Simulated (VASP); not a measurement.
Input of a VASP 6.6.1 run:

File INCAR:

```
SYSTEM = Hf6N7
  PREC = Accurate
  ENCUT = 520
  EDIFF = 1E-6
  ISMEAR = 0
  SIGMA = 0.1
  LREAL = .False.
  LASPH = .True.
  NELM = 120
  ALGO = Normal
  ISIF = 2
  LWAVE = .False.
  LCHARG = .False.
  LDIPOL = .True.
  IDIPOL = 3
  DIPOL = 0.5 0.5 0.471
  GGA = PE
  NBANDS = 114
  GGA_COMPAT = .False.
  NELMDL = -8
```

File KPOINTS:

```
Automatic mesh
0
Gamma
  3 3 1
  0 0 0
```

File POSCAR:

```
Hf6N7
1.0
    6.4315507115      0.0000000000      0.0000000000
    0.0000000000      6.4315507115      0.0000000000
    0.0000000000      0.0000000000     22.5477931216
Hf N
12 14
Direct
    0.2500000000      0.2500000000      0.3548019071
    0.2500000000      0.7500000000      0.3548019071
    0.7500000000      0.2500000000      0.3548019071
    0.7500000000      0.7500000000      0.3548019071
    0.5013841921      0.4986149836      0.4545181963
    0.5013875946      0.0013314501      0.4545189533
   -0.0013315253      0.4986124855      0.4545191614
   -0.0013338870      0.0013329980      0.4545207573
    0.7500524241      0.7499315273      0.5487211558
    0.7500698754      0.2499348963      0.5529120926
    0.2500562692      0.7499476711      0.5487828830
    0.2500653921      0.2499439740      0.5487211016
    0.5000000000      0.5000000000      0.3548019071
    0.5000000000      0.0000000000      0.3548019071
    0.0000000000      0.5000000000      0.3548019071
    0.0000000000      0.0000000000      0.3548019071
    0.7500292705      0.7499681014      0.4519576874
    0.7500236445      0.2499766389      0.4500022967
    0.2500270828      0.7499738396      0.4517330386
    0.2500306212      0.2499695254      0.4519575119
    0.0022443774     -0.0022486853      0.5576531906
    0.0022255723      0.5021258163      0.5576549643
    0.4978785152     -0.0022211968      0.5576548081
    0.4978958328      0.5020998547      0.5576561816
   -0.2492160908      0.2492132033      0.7032927170
   -0.2495607307      0.2495608572      0.6535204524
```

Potentials or basis: VASP PAW PBE potentials, release 64 (Hf_pv, N).

Run with:

```console
$ cat potpaw_PBE.64/Hf_pv/POTCAR potpaw_PBE.64/N/POTCAR > POTCAR
$ mpirun -np 1 vasp_std > vasp.out
```

(1) Predict the largest force.

(2) Predict the band gap on the k mesh.

Results:

(1) 1.347 eV/Å.

(2) 0.17 eV (least direct gap 0.24 eV).

Caveat: the standard files for N, O and F lose accuracy on very short bonds; spin-orbit coupling is left out, which moves the levels of the heavy elements.

A run of the PBE single point behind this (26 atoms in its input) took 24 min (wall time) on one MPI rank of Intel Xeon 6975P-C (Granite Rapids). The host was shared with other jobs, which can slow a run.
